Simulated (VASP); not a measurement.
BeH2:

```xyz
3
Lattice="0.0000 2.2679 2.2679 2.2679 0.0000 2.2679 2.2679 2.2679 0.0000" Properties=species:S:1:pos:R:3 pbc="T T T"
Be    0.0000    0.0000    0.0000
H     1.1339    1.1339    1.1339
H     3.4018    3.4018    3.4018
```

The cell was generated, and may not be a known phase.

| Property | Result |
| --- | --- |
| Program | VASP 6.6.1 |
| Task | relaxation of cell and atoms |
| Functional | PBE |
| Potentials or basis | VASP PAW PBE potentials, release 64 (Be, H) |
| Cutoff | 600 eV |
| k mesh | 6 × 6 × 6 |
| Occupations | gaussian, width 0.1 eV |
| Spin | no spin polarisation |

At the start: pressure -19.8 GPa; volume 7.78 Å³/atom.

**Question.** How do energy, volume and symmetry change on relaxing?

**Answer.** Over 6 steps the energy falls by 217.9 meV/atom and the volume is 5.13 Å³/atom (-34.0 %); space group Fm-3m (No. 225, to 0.1 Å) before and after.

The path:
```tsv
step	energy change (eV)	largest force (eV/Å)	pressure (GPa)	volume (Å³)
1	0.0000	0.0000	-19.80	23.33
2	-0.3545	0.0000	-16.39	20.23
3	-0.6140	0.0000	-7.72	16.95
4	-0.2090	0.0000	45.08	11.50
5	-0.6518	0.0000	-1.94	15.74
6	-0.6538	0.0000	0.05	15.40
```

Final structure:
```xyz
3
Lattice="0.0000 1.9748 1.9748 1.9748 0.0000 1.9748 1.9748 1.9748 0.0000" Properties=species:S:1:pos:R:3 pbc="T T T"
Be    0.0000    0.0000    0.0000
H     0.9874    0.9874    0.9874
H     2.9622    2.9622    2.9622
```

Caveat: the k points lie up to 0.46 Å⁻¹ apart in the final cell, too coarse for converged energies and pressures of a metal; the volume moved by over 15 % at a fixed basis, so the end points are rough.

The PBE cell relaxation behind this (3 atoms in its input) took 18 s of wall time on one MPI rank of Intel Xeon 8259CL. Launch command: `mpirun -np 1 vasp_std > vasp.out`. The host was shared, so the time is rough.
